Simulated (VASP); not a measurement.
# Si16C17 (a cell with a defect) in VASP: notebook

Runs on Si16C17 (a cell with a defect). Level: PBE. Tasks: single point.

Program: VASP 6.6.1. These are calculated values, not measurements. Logs are shortened: lines on timing, memory, paths and dates and some standing lists are left out, and cuts for length are marked.

## 1. The cell of the first run

The cell holds a defect, 33 atoms: a = 7.586 Å, b = 7.586 Å, c = 7.586 Å, α = 109.47°, β = 109.47°, γ = 109.47°.

## 2. Single point, PBE

Input file INCAR:

```
SYSTEM = Si16C17
ALGO = Normal ; EDIFF = 1E-6
ENCUT = 520 ; GGA = PE
GGA_COMPAT = .FALSE. ; ISIF = 2
ISMEAR = -1 ; LASPH = .TRUE.
LCHARG = .FALSE. ; LREAL = Auto
LWAVE = .FALSE. ; NBANDS = 88
NELM = 120 ; PREC = Accurate
SIGMA = 0.01
```

Input file KPOINTS:

```
Automatic mesh
0
Gamma
  1 1 1
  0.25 0.25 0.25
```

Input file POSCAR:

```
Si16C17
1.0
   -4.3797050000      4.3797050000     -4.3797050000
    4.3797050000      4.3797050000      4.3797050000
    4.3797050000     -4.3797050000     -4.3797050000
Si C
16 17
Direct
   -0.0046106987     -0.0078916274      0.7466236881
   -0.0041595267      0.2363142038      0.4979346782
    0.0786758469      0.5397346397      0.3207395247
   -0.0148899298      0.7278026716     -0.0137875725
    0.2479308538     -0.0126578160      0.4958846543
    0.2505416461      0.2371397160      0.2480693334
    0.2351352431      0.4899708999     -0.0008368144
    0.2489483881      0.7456045556      0.7569134223
    0.4934711356     -0.0108838381      0.2418884377
    0.4795697427      0.2381435508     -0.0149762370
    0.4915377862      0.4912063712      0.7425891698
    0.5167611746      0.7531059740      0.5080327328
    0.7452831869     -0.0028418581     -0.0029079584
    0.7417797546      0.2470903862      0.7360613329
    0.7422316115      0.4916627946      0.4866746733
    0.7382889944      0.7394390718      0.2427252520
   -0.0050737436     -0.0063664105     -0.0032832120
   -0.0073181870      0.2381176358      0.7443470508
    0.0016590158      0.4918039000      0.5090096251
   -0.0185785344      0.7307858634      0.2364134114
    0.2380811036     -0.0145622822      0.7410481985
    0.2428085910      0.2345210465      0.4937677309
    0.2861125350      0.5015246461      0.2694463440
    0.2417452774      0.7405475940     -0.0014937079
    0.4933987563     -0.0128423033      0.4865858545
    0.4959702765      0.2380710573      0.2388842399
    0.4876678909      0.4919202321     -0.0077879675
    0.4964344631      0.7460231911      0.7494664595
    0.7454249773     -0.0072579089      0.2451108008
    0.7085113038      0.2263341937     -0.0381430941
    0.7331944731      0.4915351605      0.7277322331
    0.7554662928      0.7471057982      0.4974306489
   -0.0971741247      0.4413926280      0.0555700669
```

Potentials or basis: VASP PAW PBE potentials, release 64 (Si, C).

Launch:

```sh
> cat potpaw_PBE.64/Si/POTCAR potpaw_PBE.64/C/POTCAR > POTCAR
> mpirun -np 1 vasp_std > vasp.out
```

OUTCAR:

```text
SYSTEM = Si16C17
   EDIFF = 1E-6
   ENCUT = 520
   GGA = PE
   ISIF = 2
   ISMEAR = -1
   LASPH = .TRUE.
   LREAL = Auto
   NELM = 120
   PREC = Accurate

 ion  position               nearest neighbor table
   1  0.995  0.992  0.747-  32 1.86  21 1.87  18 1.88  17 1.89  12 2.96  10 3.00   2 3.05   7 3.08
                             8 3.10  15 3.10  13 3.10   6 3.11   5 3.12  16 3.12   4 3.12
   2  0.996  0.236  0.498-  18 1.87  22 1.89  29 1.89  19 1.90   3 3.03  14 3.05   1 3.05  11 3.07
                            16 3.08  13 3.10   5 3.10   7 3.11   9 3.11   6 3.13
   3  0.079  0.540  0.321-  33 1.71  19 1.81  23 1.83  20 2.02  12 2.72   8 2.72   5 2.81   6 2.98
                             7 3.02   2 3.03
   4  0.985  0.728  0.986-  24 1.89  31 1.89  20 1.90  17 1.97  33 2.34  14 2.98   7 3.02   8 3.06
                            11 3.06  15 3.10  16 3.12   1 3.12
   5  0.248  0.987  0.496-  25 1.89  21 1.89  22 1.89  20 1.98   3 2.81  10 3.03  14 3.06   6 3.08
                             9 3.09   2 3.10   8 3.12   1 3.12  12 3.12  11 3.12
   6  0.251  0.237  0.248-  23 1.87  26 1.88  22 1.89  17 1.90   3 2.98   9 3.04  15 3.05  10 3.05
                            11 3.06   5 3.08   1 3.11   7 3.11   2 3.13  13 3.13
   7  0.235  0.490  0.999-  24 1.89  18 1.90  23 1.92  27 1.93   3 3.02   4 3.02  14 3.06  10 3.08
                             1 3.08   8 3.08   9 3.09   2 3.11   6 3.11  16 3.12
   8  0.249  0.746  0.757-  24 1.86  21 1.89  19 1.89  28 1.90   3 2.72   9 3.00  10 3.05   4 3.06
                            13 3.08  11 3.08   7 3.08   1 3.10   5 3.12  15 3.14
   9  0.493  0.989  0.242-  25 1.86  24 1.88  26 1.89  29 1.89   8 3.00   6 3.04  14 3.06  16 3.06
                            13 3.08   7 3.09   5 3.09   2 3.11  15 3.11  12 3.11  10 3.13
  10  0.480  0.238  0.985-  30 1.83  21 1.87  27 1.89  26 1.89   1 3.00   5 3.03   6 3.05   8 3.05
                            11 3.07   7 3.08  16 3.11  15 3.11   9 3.13  13 3.14
  11  0.492  0.491  0.743-  31 1.87  27 1.90  28 1.90  22 1.91   4 3.06  14 3.06   6 3.06  10 3.07
                             2 3.07  12 3.08   8 3.08  16 3.10   5 3.12  13 3.13  15 3.14
  12  0.517  0.753  0.508-  23 1.83  32 1.85  25 1.90  28 1.91   3 2.72   1 2.96  15 3.02  16 3.02
                            13 3.03  14 3.06  11 3.08   9 3.11   5 3.12
  13  0.745  0.997  0.997-  28 1.89  29 1.89  17 1.90  30 1.94  12 3.03   8 3.08   9 3.08   1 3.10
                             2 3.10  16 3.12   6 3.13  11 3.13  10 3.14
  14  0.742  0.247  0.736-  30 1.86  31 1.90  18 1.91  25 1.92  33 2.00   4 2.98   2 3.05   7 3.06
                            15 3.06   5 3.06   9 3.06  11 3.06  12 3.06
  15  0.742  0.492  0.487-  31 1.85  32 1.88  26 1.89  19 1.92  12 3.02  16 3.05   6 3.05  14 3.06
                             4 3.10   1 3.10  10 3.11   9 3.11  11 3.14   8 3.14
  16  0.738  0.739  0.243-  32 1.87  20 1.88  27 1.89  29 1.90  12 3.02  15 3.05   9 3.06   2 3.08
                            11 3.10  10 3.11   7 3.12  13 3.12   4 3.12   1 3.12
  17  0.995  0.994  0.997-   1 1.89   6 1.90  13 1.90   4 1.97
  18  0.993  0.238  0.744-   2 1.87   1 1.88   7 1.90  14 1.91
  19  0.002  0.492  0.509-   3 1.81   8 1.89   2 1.90  15 1.92
  20  0.981  0.731  0.236-  16 1.88   4 1.90  33 1.91   5 1.98   3 2.02
  21  0.238  0.985  0.741-  10 1.87   1 1.87   8 1.89   5 1.89
  22  0.243  0.235  0.494-   2 1.89   6 1.89   5 1.89  11 1.91
  23  0.286  0.502  0.269-  12 1.83   3 1.83   6 1.87   7 1.92
  24  0.242  0.741  0.999-   8 1.86   9 1.88   4 1.89   7 1.89
  25  0.493  0.987  0.487-   9 1.86   5 1.89  12 1.90  14 1.92
  26  0.496  0.238  0.239-   6 1.88  10 1.89   9 1.89  15 1.89
  27  0.488  0.492  0.992-  10 1.89  16 1.89  11 1.90   7 1.93
  28  0.496  0.746  0.749-  13 1.89   8 1.90  11 1.90  12 1.91
  29  0.745  0.993  0.245-   2 1.89  13 1.89   9 1.89  16 1.90
  30  0.709  0.226  0.962-  33 1.50  10 1.83  14 1.86  13 1.94
  31  0.733  0.492  0.728-  15 1.85  11 1.87   4 1.89  14 1.90
  32  0.755  0.747  0.497-  12 1.85   1 1.86  16 1.87  15 1.88
[... 46 lines left out ...]
   TEBEG  =    0.0;   TEEND  =   0.0 temperature during run
   PSTRESS=    0.0 pullay stress
   NELECT =     132.0000    total number of electrons
   NUPDOWN=      -1.0000    fix difference up-down
   EMIN   =  10.00;   EMAX   =-10.00  energy-range for DOS
   EFERMI =   0.00;   METHOD = LEGACY
   ISMEAR =    -1;   SIGMA  =   0.01  broadening in eV -4-tet -1-fermi 0-gaus
   EFERMI_NEDOS =   21; number of points for ismear=-14 and -15
   IALGO  =     38    algorithm
   IMIX   =      4    mixing-type and parameters
     AMIX     =   0.40;   BMIX     =  1.00
     AMIX_MAG =   1.60;   BMIX_MAG =  1.00
  volume/ion in A,a.u.               =      10.18        68.72
  Fermi-wavevector in a.u.,A,eV,Ry     =   1.198951  2.265688 19.558137  1.437483
  Thomas-Fermi vector in A             =   2.334826
   LORBIT       =      0    0 simple, 1 ext, 2 COOP (PROOUT), +10 PAW based schemes
   GGA     = PE    functional components
   LHFCALC =     F    Hartree Fock is set to
   AEXX    =    0.0000 exact exchange contribution
   IVDW    =     0    specifies the selected vdW correction
   LEPSILON=     F    determine dielectric tensor
   LRPA    =     F    only Hartree local field effects (RPA)
 non-spin polarized calculation
  energy-cutoff  :      520.00
  volume of cell :      336.04
 maximum number of plane-waves:      9024
 NGX is ok and might be reduce to    56

 number of electron     131.9999998 magnetization

 Free energy of the ion-electron system (eV)
  ---------------------------------------------------
  ext. energy  EPLUGINS =         0.00000000
  ---------------------------------------------------
  free energy    TOTEN  =      -241.48103075 eV

  energy without entropy =     -241.48103075  energy(sigma->0) =     -241.48103075

 E-fermi :   8.9316     XC(G=0): -11.3915

 val. band max:        8.6631737835   @ k =   0.2500   0.2500   0.2500
 cond. band min:      10.2427489623   @ k =   0.2500   0.2500   0.2500
 fundamental gap:      1.5795751788
 Fermi energy:         8.9315836600

 k-point     1 :       0.2500    0.2500    0.2500
  band No.  band energies     occupation
      1      -7.2032      2.00000
      2      -6.2639      2.00000
      3      -6.0750      2.00000
      4      -6.0424      2.00000
      5      -4.5879      2.00000
      6      -4.0071      2.00000
[... 70 lines left out ...]
     77      12.4603      0.00000
     78      13.0346      0.00000
 [bands above 78 left out]

------------------------ aborting loop because EDIFF is reached ----------------------------------------

  FORCE on cell =-STRESS in cart. coord.  units (eV):
  Direction    XX          YY          ZZ          XY          YZ          ZX
  --------------------------------------------------------------------------------------
  -------------------------------------------------------------------------------------
  Total        7.3288731      7.5200725     20.8719398     -3.2063710     -6.6327568     -6.4209144
  in kB       34.9424389     35.8540351     99.5127725    -15.2872645    -31.6235113    -30.6134935
  external PRESSURE =      56.7697488 kB  Pullay stress =       0.0000000 kB

 VOLUME and BASIS-vectors are now :
 -----------------------------------------------------------------------------
  energy-cutoff  :      520.00
  volume of cell :      336.04
      direct lattice vectors                 reciprocal lattice vectors
    -4.379705000  4.379705000 -4.379705000     0.000000000  0.114162940 -0.114162940
     4.379705000  4.379705000  4.379705000     0.114162940  0.114162940  0.000000000
     4.379705000 -4.379705000 -4.379705000     0.114162940  0.000000000 -0.114162940

 POSITION                                       TOTAL-FORCE (eV/Angst)
 -----------------------------------------------------------------------------------
      3.25562      5.43466     -3.28436        -0.005783      0.008730      0.002912
     -1.14569      3.21567     -5.50731        -0.004251     -0.004930     -0.005609
      3.42405      1.30371      0.61456        -0.013570     -0.001067     -0.001174
      3.19239      3.18273     -5.44625         0.007367      0.007053      0.006695
      5.41023      3.23830      1.06658        -0.002452     -0.006390     -0.008492
      1.02777      1.04943     -1.14517         0.005262      0.000782     -0.003446
[... 25 lines left out ...]
      2.14198      4.40222     -2.21522        -0.001636     -0.001863      0.002741
     -1.77756      5.64390     -2.26432         0.015518      0.011820      0.003814
 -----------------------------------------------------------------------------------
    total drift:                                0.025697      0.041880      0.002919

  FREE ENERGIE OF THE ION-ELECTRON SYSTEM (eV)
  ---------------------------------------------------
  free  energy   TOTEN  =      -241.4810307536 eV

  energy  without entropy=     -241.4810307536  energy(sigma->0) =     -241.48103075
```

Wall time 51 s (1 thread of Intel Xeon 8481C, shared host); peak memory 0.39 GiB.

What came out:

```yaml
Free_energy: -241.4810 eV
Pressure: 5.7 GPa
Largest_force: 0.026 eV/Å
Band_gap_on_the_k_mesh: 1.58 eV
```

Forces in eV/Å, atoms in the order of the input:
```
Si  -0.006  0.009  0.003
Si  -0.004 -0.005 -0.006
Si  -0.014 -0.001 -0.001
Si   0.007  0.007  0.007
Si  -0.002 -0.006 -0.008
Si   0.005  0.001 -0.003
Si   0.001 -0.004  0.003
Si   0.003  0.011 -0.001
Si  -0.001  0.000  0.000
Si  -0.006 -0.007  0.004
Si  -0.002  0.007  0.002
Si   0.002 -0.004  0.000
Si  -0.002 -0.010  0.003
Si   0.009  0.013 -0.010
Si   0.006 -0.006  0.000
Si   0.000  0.004 -0.003
C    0.004  0.011 -0.004
C   -0.003 -0.004 -0.004
C   -0.007  0.012  0.007
C   -0.022  0.001  0.013
C    0.010 -0.007  0.000
C    0.005  0.003  0.006
C    0.023 -0.007 -0.004
C   -0.001 -0.006  0.000
C   -0.007  0.000 -0.002
C   -0.004 -0.004  0.004
C   -0.002 -0.005 -0.008
C   -0.005  0.012  0.004
C    0.012  0.001 -0.006
C   -0.007 -0.021  0.000
C   -0.006 -0.004 -0.003
C   -0.002 -0.002  0.003
C    0.016  0.012  0.004
```

Stress tensor (GPa, compression positive):
```
 3.49 -1.53 -3.06
-1.53  3.59 -3.16
-3.06 -3.16  9.95
```

Caveat: the k points lie up to 1.01 Å⁻¹ apart, too coarse for converged energies, forces and pressures.

## 3. Single point, PBE

Input file INCAR:

```
PREC = Accurate
ENCUT = 520
EDIFF = 1E-6
ISMEAR = -1
SIGMA = 0.01
LREAL = Auto
LASPH = T
NELM = 120
ALGO = Normal
ISIF = 2
LWAVE = F
LCHARG = F
GGA = PE
NBANDS = 88
GGA_COMPAT = F
```

Input file KPOINTS:

```
Automatic mesh
0
Gamma
  2 2 2
  0.5 0.5 0.5
```

Input file POSCAR:

```
Si16C17
1.0
   -4.3797050000      4.3797050000     -4.3797050000
    4.3797050000      4.3797050000      4.3797050000
    4.3797050000     -4.3797050000     -4.3797050000
Si C
16 17
Direct
   -0.0046106500     -0.0078916000      0.7466236700
   -0.0041595200      0.2363141700      0.4979347100
    0.0786758500      0.5397347000      0.3207395300
   -0.0148899400      0.7278027000     -0.0137875300
    0.2479308500     -0.0126577800      0.4958846200
    0.2505417100      0.2371398200      0.2480694000
    0.2351353000      0.4899709000     -0.0008367600
    0.2489484500      0.7456045800      0.7569134500
    0.4934711300     -0.0108838700      0.2418884400
    0.4795697000      0.2381435400     -0.0149762000
    0.4915377900      0.4912063300      0.7425892300
    0.5167612600      0.7531059700      0.5080327500
    0.7452831500     -0.0028418400     -0.0029079500
    0.7417796700      0.2470903500      0.7360612900
    0.7422317100      0.4916627900      0.4866746700
    0.7382888900      0.7394390700      0.2427252400
   -0.0050736900     -0.0063663600     -0.0032831800
   -0.0073182500      0.2381175800      0.7443469400
    0.0016590800      0.4918039300      0.5090096700
   -0.0185785000      0.7307859300      0.2364134500
    0.2380811100     -0.0145622700      0.7410481100
    0.2428086200      0.2345210500      0.4937677900
    0.2861125500      0.5015247100      0.2694463700
    0.2417452800      0.7405477000     -0.0014937000
    0.4933988100     -0.0128423100      0.4865858200
    0.4959702900      0.2380710400      0.2388841900
    0.4876678700      0.4919202000     -0.0077880100
    0.4964344900      0.7460232000      0.7494665000
    0.7454249400     -0.0072578800      0.2451108200
    0.7085112300      0.2263341800     -0.0381431000
    0.7331944700      0.4915351100      0.7277322800
    0.7554663800      0.7471058800      0.4974307300
   -0.0971741200      0.4413927400      0.0555700800
```

Potentials or basis: VASP PAW PBE potentials, release 64 (Si, C).

Launch:

```sh
> cat potpaw_PBE.64/Si/POTCAR potpaw_PBE.64/C/POTCAR > POTCAR
> mpirun -np 1 vasp_std > vasp.out
```

Run time: 5.3 min. Hardware: 1 thread of Oxide Virtual Turin-like, shared host; peak memory 0.38 GiB.

The run converged. Its results:

| Quantity | Value |
| --- | --- |
| Free energy | -243.1126 eV |
| Pressure | 5.3 GPa |
| Largest force | 0.405 eV/Å |
| Band gap on the k mesh | 1.16 eV |

Forces in eV/Å, atoms in the order of the input:
```
Si  -0.072  0.053 -0.018
Si  -0.087 -0.009  0.024
Si   0.013  0.048 -0.035
Si   0.072  0.147  0.107
Si  -0.016 -0.102  0.041
Si  -0.001 -0.013  0.003
Si  -0.051  0.043 -0.114
Si   0.057  0.050 -0.009
Si  -0.038  0.074  0.018
Si   0.005 -0.077  0.034
Si   0.006 -0.038  0.007
Si   0.000  0.017 -0.004
Si   0.052 -0.007 -0.022
Si  -0.181 -0.037  0.178
Si  -0.063  0.054 -0.015
Si   0.080  0.024  0.026
C    0.010 -0.054 -0.022
C   -0.033 -0.051  0.017
C    0.022 -0.113  0.064
C    0.152  0.117 -0.004
C    0.020 -0.022 -0.016
C    0.005  0.061  0.017
C   -0.043  0.033  0.019
C   -0.019  0.039  0.028
C    0.007  0.059 -0.069
C    0.014 -0.042 -0.013
C    0.001  0.003 -0.016
C   -0.054  0.048  0.020
C   -0.016  0.006  0.025
C    0.035  0.064  0.038
C    0.008 -0.027 -0.033
C    0.002 -0.051 -0.026
C    0.114 -0.297 -0.250
```

Stress tensor (GPa, compression positive):
```
 2.97 -1.64 -3.12
-1.64  3.06 -3.28
-3.12 -3.28  9.77
```

Levels at points of the mesh, in eV from the valence-band top:
```
           k point  band 62  band 63  band 64  band 65  band 66  band 67  band 68  band 69  band 70  band 71
(0.25, 0.25, 0.25)    -1.44    -1.41    -1.40    -0.89    -0.29     1.33     2.03     2.69     2.73     2.80
```

## 4. Single point, PBE

Input file INCAR:

```
SYSTEM = Si16C17
PREC = Accurate
ENCUT = 520
EDIFF = 1E-6
ISMEAR = -1
SIGMA = 0.01
LREAL = Auto
LASPH = .True.
NELM = 120
ALGO = Normal
ISIF = 2
LWAVE = .False.
LCHARG = .False.
GGA = PE
NBANDS = 88
GGA_COMPAT = .False.
```

KPOINTS is that of step 3.

Input file POSCAR:

```
Si16C17
1.0
   -4.3797050000      4.3797050000     -4.3797050000
    4.3797050000      4.3797050000      4.3797050000
    4.3797050000     -4.3797050000     -4.3797050000
Si C
16 17
Direct
    0.0002893400     -0.0100103700      0.7276370200
   -0.0052828400      0.2552586100      0.4953565900
   -0.0069446400      0.4922373900      0.2536958500
   -0.0047137500      0.7323619600     -0.0114130200
    0.2413082400     -0.0076457500      0.4905407700
    0.2245379400      0.2365018100      0.2369729500
    0.2428122600      0.4922990200     -0.0064904700
    0.2480181000      0.7516802400      0.7512993800
    0.4864516500     -0.0005772300      0.2509773700
    0.4866032100      0.2447234400     -0.0030984200
    0.4881765000      0.4818990500      0.7378653600
    0.4841295000      0.7344228500      0.4788866600
    0.7526821800     -0.0442318300     -0.0798605200
    0.7441983500      0.2334039400      0.7426239600
    0.7403129200      0.4936737600      0.4942384400
    0.7411573100      0.7487299200      0.2381828600
    0.0090546300     -0.0253574500     -0.0333200900
   -0.0021336500      0.2445595700      0.7479832900
   -0.0018223600      0.5114038000      0.5106864600
   -0.0083290700      0.7448913500      0.2407617300
    0.2509620100     -0.0033780700      0.7404440100
    0.2380905600      0.2390552500      0.4909322900
    0.2346199400      0.4883982900      0.2374594800
    0.2490915900      0.7442558600     -0.0022727800
    0.4888781700     -0.0103292500      0.4955101800
    0.4851204100      0.2460505500      0.2456708700
    0.4918787300      0.4942091300     -0.0085665100
    0.4850175700      0.7280496200      0.7273801800
    0.7367640100      0.0129487200      0.2666146400
    0.7380966800      0.2409224400      0.0140101800
    0.7402348500      0.4835313800      0.7445406300
    0.7388347100      0.7425799400      0.4859572900
   -0.1674012800      0.1478107200      0.1717472400
```

Launch:

```sh
> cat potpaw_PBE.64/Si/POTCAR potpaw_PBE.64/C/POTCAR > POTCAR
> mpirun -np 1 vasp_std > vasp.out
```

Run time: 4.7 min. Hardware: 1 thread of Oxide Virtual Turin-like, shared host; peak memory 0.39 GiB.

It converged, with:

| Property | Result |
| --- | --- |
| Free energy | -243.1180 eV |
| Pressure | 4.9 GPa |
| Largest force | 0.404 eV/Å |
| Band gap on the k mesh | 1.06 eV |

Forces on the atoms (eV/Å):
```
Si   0.011 -0.016 -0.009
Si   0.202 -0.090 -0.215
Si   0.116  0.173  0.068
Si   0.007 -0.011  0.020
Si  -0.011  0.049 -0.097
Si  -0.157  0.068 -0.057
Si   0.022  0.080 -0.034
Si  -0.025  0.071 -0.069
Si   0.045 -0.102 -0.025
Si   0.019  0.037  0.112
Si   0.027  0.011 -0.093
Si   0.010  0.066  0.022
Si  -0.076  0.082  0.023
Si   0.048 -0.154 -0.065
Si   0.056 -0.047  0.002
Si   0.024  0.015  0.094
C   -0.007  0.060 -0.082
C   -0.077  0.075  0.015
C   -0.004 -0.014  0.020
C   -0.026 -0.073 -0.011
C   -0.037 -0.041  0.010
C    0.021 -0.058 -0.023
C    0.010  0.030 -0.002
C   -0.014 -0.020 -0.003
C   -0.009  0.002  0.037
C    0.004  0.003 -0.004
C    0.027  0.005 -0.038
C    0.068 -0.126  0.053
C    0.002 -0.052  0.001
C   -0.017  0.106  0.198
C    0.010  0.060  0.008
C    0.003  0.033 -0.051
C   -0.274 -0.222  0.197
```

Stress tensor (GPa, compression positive):
```
10.33 -2.77 -1.94
-2.77  2.43 -2.56
-1.94 -2.56  1.80
```

Levels at points of the mesh, in eV from the valence-band top:
```tsv
k point	band 62	band 63	band 64	band 65	band 66	band 67	band 68	band 69	band 70	band 71
(0.25, 0.25, 0.25)	-1.49	-1.47	-1.45	-0.72	-0.32	1.36	2.23	2.60	2.69	2.74
```

## 5. The runs side by side

```csv
cell,k mesh,gap on the mesh (eV),pressure (GPa),largest force (eV/Å)
"as given, atomic positions A","1 × 1 × 1, shifted",1.58,5.7,0.03
"as given, atomic positions A","2 × 2 × 2, shifted",1.16,5.3,0.40
"as given, atomic positions B","2 × 2 × 2, shifted",1.06,4.9,0.40
```

Alike in all rows: task single point; level PBE; potentials or basis VASP PAW PBE potentials, release 64 (Si, C); no spin polarisation; cutoff (eV) 520; smearing fermi-dirac 0.01 eV.

Caveats: some runs use coarse meshes.

Total energies depend on the potentials used, so only differences within one code and one set of settings carry meaning.
